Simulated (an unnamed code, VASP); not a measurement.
**One calculation of MoS2, two programs**

Contents of INCAR:

```
  PREC = Accurate
  ENCUT = 520
  EDIFF = 1E-7
  ISMEAR = 0
  SIGMA = 0.05
  LREAL = False
  LASPH = True
  NELM = 60
  ALGO = Normal
  ISIF = 2
  LWAVE = False
  LCHARG = False
  GGA = PE
  IVDW = 12
  NBANDS = 20
```

KPOINTS

```
regular mesh
0
Gamma
  12 12 12
```

File POSCAR:

```
MoS2
1.0
    1.5764743791      0.9101779071      5.9965349799
   -1.5764743791      0.9101779071      5.9965349799
    0.0000000000     -1.8203558143      5.9965349799
Mo S
1 2
Direct
   -0.0269479929     -0.0269479929      0.0824631379
    0.7535591261      0.7535591261      0.7535591261
    0.5797236023      0.5797236023      0.5797236023
```

Input for the unnamed code:

```yaml
crystal:
  lattice:
    - [1.5764743791, 0.9101779071, 5.9965349799]
    - [-1.5764743791, 0.9101779071, 5.9965349799]
    - [0.0, -1.8203558143, 5.9965349799]
  atoms:
    - { symbol: Mo, position: [-0.0269479929, -0.0269479929, 0.0824631379] }
    - { symbol: S, position: [0.7535591261, 0.7535591261, 0.7535591261] }
    - { symbol: S, position: [0.5797236023, 0.5797236023, 0.5797236023] }
basis:
  ecutwfc: 420
kpoints:
  mp_grid: { grid: [12, 12, 12] }
hamiltonian:
  xc: pbe
  dispersion: d3bj
scf:
  occupations: { method: gaussian, width: 0.05 }
output:
  forces: true
  stress: true
  eigenvalues: true
```

Change from the starting cell: all Mo atoms moved +0.263 Å, as atom 1 towards its neighbour atom 2 (S) at 2.399 Å.

Alike in both runs: task single point; functional PBE; dispersion D3(BJ); k mesh 12 × 12 × 12; occupations gaussian, width 0.05 eV; no spin polarisation.

|  | VASP | unnamed code |
| --- | --- | --- |
| version | VASP 6.6.1 | unnamed code |
| potentials or method | VASP PAW PBE potentials, release 64 (Mo_sv, S) | scalar-relativistic, plane waves, PAW |
| plane-wave cutoff (eV) | 520 | 420 |
| valence electrons in the cell | 26 | 26 |

|  | VASP | unnamed code | unnamed code less VASP |
| --- | --- | --- | --- |
| gap on the k mesh at the Fermi level (eV) | 0.22 | 0.21 | -0.017 |
| least direct gap on the mesh (eV) | 0.87 | 0.85 | -0.011 |
| pressure (GPa) | 5.6 | 5.7 | +0.17 |
| traceless stress, the component that is largest in VASP (GPa) | -6.63 | -6.71 | -0.074 |
| rms of the force components (eV/Å) | 2.892 | 2.901 | +0.0088 |

Atom by atom the forces differ by 0.013 eV/Å (rms over components).

Run times:

- unnamed code: 16 s of wall time on 1 thread of an Intel Xeon 6975P-C (Granite Rapids), started by `dft run input.yaml --threads 1 --pin off --max-ram 2560MiB --backend cpu --events-out ev --progress --plain --runs-dir out`.

Each time is that of a single run on a shared host, so it is rough. A run may also have computed things that aren't shown. The unnamed code was a development build.
